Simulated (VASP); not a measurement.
# BMoPSeS (an interface model) in VASP: relaxation of the atoms with PBEsol+D4

Aim: the relaxation of the atoms of BMoPSeS (an interface model) with PBEsol+D4.

All numbers are computed with VASP 6.6.1; they aren't measurements. Logs are shortened: lines on timing, memory, paths and dates and some standing lists are left out, and cuts for length are marked.

**1. The cell of the first run**

The cell holds layers of an interface, 5 atoms: a = 3.190 Å, b = 3.190 Å, c = 21.400 Å, α = 90.00°, β = 90.00°, γ = 120.00°.

**2. Relaxation of the atoms, PBEsol+D4**

Contents of INCAR:

```
PREC     = Accurate       # precision mode
ENCUT    = 450            # plane-wave cutoff, eV
EDIFF    = 1E-7           # SCF threshold, eV
ISMEAR   = 0              # smearing method
SIGMA    = 0.04           # smearing width, eV
LREAL    = False          # projectors in reciprocal space
LASPH    = True           # aspherical terms in the spheres
NELM     = 120            # most SCF steps
ALGO     = Normal         # electronic algorithm
ISIF     = 2              # what is computed and relaxed
LWAVE    = False          # write WAVECAR
LCHARG   = False          # write CHGCAR
LDIPOL   = True         
IDIPOL   = 3            
DIPOL    = 0.5 0.5 0.514
GGA      = PS             # functional
IVDW     = 13             # dispersion correction
IBRION   = 2              # ionic algorithm
NSW      = 90             # ionic steps
EDIFFG   = -0.006         # ionic threshold
GGA_COMPAT= False        
NELMIN   = 4            
NELMDL   = -8
```

Contents of KPOINTS:

```
regular mesh
0
Gamma
  12 12 1
```

Contents of POSCAR:

```
BMoPSeS
1.0
    3.1904863479      0.0000000000      0.0000000000
   -1.5952431739      2.7630422195      0.0000000000
    0.0000000000      0.0000000000     21.4000000000
S Mo Se B P
1 1 1 1 1
Selective dynamics
Direct
    0.6666670000      0.3333330000      0.3504672897  F F T
    0.3333330000      0.6666670000      0.4219626168  T T T
    0.6666670000      0.3333330000      0.5000000000  T T T
    0.3333330000      0.6666670000      0.6495327103  F F T
    0.0000000000      0.0000000000      0.6495327103  T T T
```

Potentials or basis: VASP PAW PBE potentials, release 64 (S, Mo_sv, Se, B, P).

Started as:

```sh
$ cat potpaw_PBE.64/S/POTCAR potpaw_PBE.64/Mo_sv/POTCAR potpaw_PBE.64/Se/POTCAR potpaw_PBE.64/B/POTCAR potpaw_PBE.64/P/POTCAR > POTCAR
$ mpirun -np 1 vasp_std > vasp.out
```

OUTCAR:

```text
PREC = Accurate
   ENCUT = 450
   EDIFF = 1E-7
   ISMEAR = 0
   LREAL = False
   LASPH = True
   NELM = 120
   ISIF = 2
   GGA = PS
   IVDW = 13
   IBRION = 2
   NSW = 90
   EDIFFG = -0.006
   NELMIN = 4
   NELMDL = -8

 ion  position               nearest neighbor table
   1  0.667  0.333  0.350-   2 2.39   2 2.39   2 2.39
   2  0.333  0.667  0.422-   1 2.39   1 2.39   1 2.39   3 2.49   3 2.49   3 2.49
   3  0.667  0.333  0.500-   2 2.49   2 2.49   2 2.49
   4  0.333  0.667  0.650-   5 1.84   5 1.84   5 1.84
   5  0.000  0.000  0.650-   4 1.84   4 1.84   4 1.84

  LATTYP: Found a hexagonal cell.
 ALAT       =     3.1904863479
 C/A-ratio  =     6.7074413323

  Lattice vectors:

 A1 = (   3.1904863479,   0.0000000000,   0.0000000000)
 A2 = (  -1.5952431739,   2.7630422195,   0.0000000000)
 A3 = (   0.0000000000,   0.0000000000,  21.4000000000)

Analysis of symmetry for initial positions (statically):
=====================================================================
 Subroutine PRICEL returns:
 Original cell was already a primitive cell.

 Routine SETGRP: Setting up the symmetry group for a
 hexagonal supercell.

 Subroutine GETGRP returns: Found  6 space group operations
 (whereof  6 operations were pure point group operations)
 out of a pool of 24 trial point group operations.

The static configuration has the point symmetry C_3v.

Analysis of symmetry for dynamics (positions and initial velocities):
=====================================================================
 Subroutine PRICEL returns:
 Original cell was already a primitive cell.

 Routine SETGRP: Setting up the symmetry group for a
 hexagonal supercell.

 Subroutine GETGRP returns: Found  6 space group operations
 (whereof  6 operations were pure point group operations)
 out of a pool of 24 trial point group operations.

The dynamic configuration has the point symmetry C_3v.

Analysis of constrained symmetry for selective dynamics:
=====================================================================
 Subroutine PRICEL returns:
 Original cell was already a primitive cell.

 Routine SETGRP: Setting up the symmetry group for a
 hexagonal supercell.

 Subroutine GETGRP returns: Found  6 space group operations
 (whereof  6 operations were pure point group operations)
 out of a pool of 24 trial point group operations.

The constrained configuration has the point symmetry C_3v.

 Subroutine INISYM returns: Found  6 space group operations
 (whereof  6 operations are pure point group operations),
 and found     1 'primitive' translations

[... 115 lines left out ...]
  volume/ion in A,a.u.               =      37.73       254.62
  Fermi-wavevector in a.u.,A,eV,Ry     =   0.924730  1.747487 11.634697  0.855126
  Thomas-Fermi vector in A             =   2.050508
   LORBIT       =      0    0 simple, 1 ext, 2 COOP (PROOUT), +10 PAW based schemes
   GGA     = PS    functional components
   LHFCALC =     F    Hartree Fock is set to
   AEXX    =    0.0000 exact exchange contribution
   IVDW    =    13    specifies the selected vdW correction
   LEPSILON=     F    determine dielectric tensor
   LRPA    =     F    only Hartree local field effects (RPA)
 conjugate gradient relaxation of ions
 non-spin polarized calculation
 Gauss-broadening in eV      SIGMA  =   0.04
  energy-cutoff  :      450.00
  volume of cell :      188.65
 maximum number of plane-waves:      4167
 NGX is ok and might be reduce to    24
   NGX = 11   NGY = 11   NGZ = 75

 dipolmoment           0.000000      0.000000      0.026204 electrons x Angstroem

--------------------------------------- Ionic step        1  -------------------------------------------

 number of electron      33.9999997 magnetization

 Free energy of the ion-electron system (eV)
  ---------------------------------------------------
  ext. energy  EPLUGINS =         0.00000000
  ---------------------------------------------------
  free energy    TOTEN  =       -35.21557654 eV

  energy without entropy =      -35.21557654  energy(sigma->0) =      -35.21557654

------------------------ aborting loop because EDIFF is reached ----------------------------------------

  DFT-D4 for vdW energy calculation

  Edisp (eV):   -0.89019
[... 114 lines left out ...]
  FREE ENERGIE OF THE ION-ELECTRON SYSTEM (eV)
  ---------------------------------------------------
  free  energy   TOTEN  =       -36.1134328926 eV

  energy  without entropy=      -36.1134328926  energy(sigma->0) =      -36.11343289

[... ionic steps 4 to 7 ...]

--------------------------------------- Ionic step        8  -------------------------------------------

 number of electron      33.9999999 magnetization

------------------------ aborting loop because EDIFF is reached ----------------------------------------
[... 81 lines left out ...]
--------------------------------------- Ionic step       10  -------------------------------------------

 number of electron      33.9999999 magnetization

 dipolmoment           0.000000      0.000000     -0.042837 electrons x Angstroem

 Free energy of the ion-electron system (eV)
  ---------------------------------------------------
  ext. energy  EPLUGINS =         0.00000000
  ---------------------------------------------------
  free energy    TOTEN  =       -35.22587285 eV

  energy without entropy =      -35.22587285  energy(sigma->0) =      -35.22587285

 E-fermi :   0.0890     XC(G=0):  -5.2375

 val. band max:       -0.2058036219   @ k =   0.3333   0.3333   0.0000
 cond. band min:       0.3413147010   @ k =   0.3333   0.3333   0.0000
 fundamental gap:      0.5471183229
 Fermi energy:         0.0890314477

 k-point     1 :       0.0000    0.0000    0.0000
  band No.  band energies     occupation
      1     -61.0401      2.00000
      2     -35.2623      2.00000
      3     -35.0112      2.00000
      4     -35.0111      2.00000
      5     -14.8880      2.00000
      6     -14.2272      2.00000
[... 445 lines left out ...]
     20       2.4975      0.00000
     21       3.0083      0.00000

------------------------ aborting loop because EDIFF is reached ----------------------------------------

 vacuum level on the upper side and lower side of the slab       (xc-potential included)        -0.508         0.341

  DFT-D4 for vdW energy calculation

  Edisp (eV):   -0.88936

  FORCE on cell =-STRESS in cart. coord.  units (eV):
  Direction    XX          YY          ZZ          XY          YZ          ZX
  --------------------------------------------------------------------------------------
  -------------------------------------------------------------------------------------
  Total      -0.11237    -0.11237    -0.02228    -0.00000     0.00000     0.00000
  in kB      -0.95431    -0.95431    -0.18921    -0.00000     0.00000     0.00000
  external pressure =       -0.70 kB  Pullay stress =        0.00 kB
[... 20 lines left out ...]
  FREE ENERGIE OF THE ION-ELECTRON SYSTEM (eV)
  ---------------------------------------------------
  free  energy   TOTEN  =       -36.1152365933 eV

  energy  without entropy=      -36.1152365933  energy(sigma->0) =      -36.11523659

 reached required accuracy - stopping structural energy minimisation

 vacuum level on the upper side and lower side of the slab         4.669         5.542
```

OSZICAR:

```text
N       E                     dE             d eps       ncg     rms          rms(c)
DAV:   1     0.193173126688E+03    0.19317E+03   -0.16274E+04  1070   0.119E+03
DAV:   2    -0.222810952015E+02   -0.21545E+03   -0.21136E+03  1094   0.259E+02
DAV:   3    -0.369305929471E+02   -0.14649E+02   -0.14325E+02   976   0.638E+01
DAV:   4    -0.373432026359E+02   -0.41261E+00   -0.41119E+00  1117   0.107E+01
[... 103 lines left out ...]
DAV:   1    -0.352258512862E+02   -0.19940E-04   -0.70573E-03   798   0.733E-01    0.246E-02
DAV:   2    -0.352258733947E+02   -0.22108E-04   -0.24174E-04   938   0.119E-01    0.645E-03
DAV:   3    -0.352258730443E+02    0.35046E-06   -0.43609E-06   994   0.145E-02    0.413E-03
DAV:   4    -0.352258729291E+02    0.11514E-06   -0.73336E-07   958   0.632E-03    0.231E-03
DAV:   5    -0.352258728538E+02    0.75308E-07   -0.16758E-07   709   0.323E-03
  10 F= -.36115237E+02 E0= -.36115237E+02  d E =-.927986E-05
```

It took 6.9 min on 1 thread of AMD EPYC 7R13 (Zen 3), shared host; peak memory 0.31 GiB.

Results:

```
Free energy                : -36.1152 eV
Energy gained by relaxing  : 1.9 meV/atom
Ionic steps                : 10
Band gap on the k mesh     : 0.55 eV
Dispersion energy per atom : -0.178 eV
```

Step by step:
```tsv
step	energy change (eV)	largest force on free atoms (eV/Å)	pressure (GPa)
1	0.0000	0.5412	0.36
2	-0.0025	0.6155	0.00
3	-0.0077	0.1948	0.15
4	-0.0091	0.0421	-0.06
5	-0.0092	0.0411	-0.08
6	-0.0093	0.0322	-0.08
7	-0.0095	0.0181	-0.07
8	-0.0095	0.0196	-0.07
9	-0.0094	0.0477	-0.07
10	-0.0095	0.0033	-0.07
```

Final structure:
```
S Mo Se B P
1.0
     3.19049    0.00000    0.00000
    -1.59524    2.76304    0.00000
     0.00000    0.00000   21.40000
S Mo Se B P
1 1 1 1 1
Direct
  0.66667 0.33333 0.35004
  0.33333 0.66667 0.42137
  0.66667 0.33333 0.50095
  0.33333 0.66667 0.65014
  0.00000 0.00000 0.64900
```

Levels at points of the mesh, in eV from the valence-band top:
```csv
k point,band 15,band 16,band 17,band 18,band 19,band 20
"(0.00, 0.00, 0.00)",-1.32,-1.32,-0.26,2.79,2.79,3.13
"(0.50, 0.00, 0.00)",-1.35,-0.87,-0.83,1.24,2.09,2.49
```

Caveat: the PAW data sets were made with another functional, which shifts forces and pressure a little.
